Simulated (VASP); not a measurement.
A run of VASP 6.6.1:

INCAR

```
PREC = Accurate
ENCUT = 600
EDIFF = 1E-7
ISMEAR = 0
SIGMA = 0.2
LREAL = False
LASPH = True
NELM = 120
ALGO = Normal
ISIF = 3
LWAVE = False
LCHARG = False
GGA = PE
IBRION = 2
NSW = 36
EDIFFG = -0.08
GGA_COMPAT = False
NELMIN = 4
```

The input KPOINTS:

```
Automatic mesh
0
Gamma
  4 4 4
```

POSCAR

```
SnC4
1.0
    4.5583219700      0.0000000000      0.0000000000
    0.0000000000      4.5583219700      0.0000000000
    0.0000000000      0.0000000000      4.5583219700
Sn C
1 4
Direct
    0.0000000000      0.0000000000      0.0000000000
    0.5000000000      0.5000000000      0.5000000000
    0.5000000000      0.0000000000      0.0000000000
    0.0000000000      0.5000000000      0.0000000000
    0.0000000000      0.0000000000      0.5000000000
```

Potentials or basis: VASP PAW PBE potentials, release 64 (Sn_d, C).

The run is started by

```sh
$ cat potpaw_PBE.64/Sn_d/POTCAR potpaw_PBE.64/C/POTCAR > POTCAR
$ mpirun -np 1 vasp_std > vasp.out
```

Hardware: 1 thread of Intel Xeon 8481C, on a shared host.

Estimate the wall time of this run.

Wall time 52 s on 1 thread of Intel Xeon 8481C (shared host), peak memory 0.22 GiB. Counts: scf iterations 28, k points 10, ion steps 2.
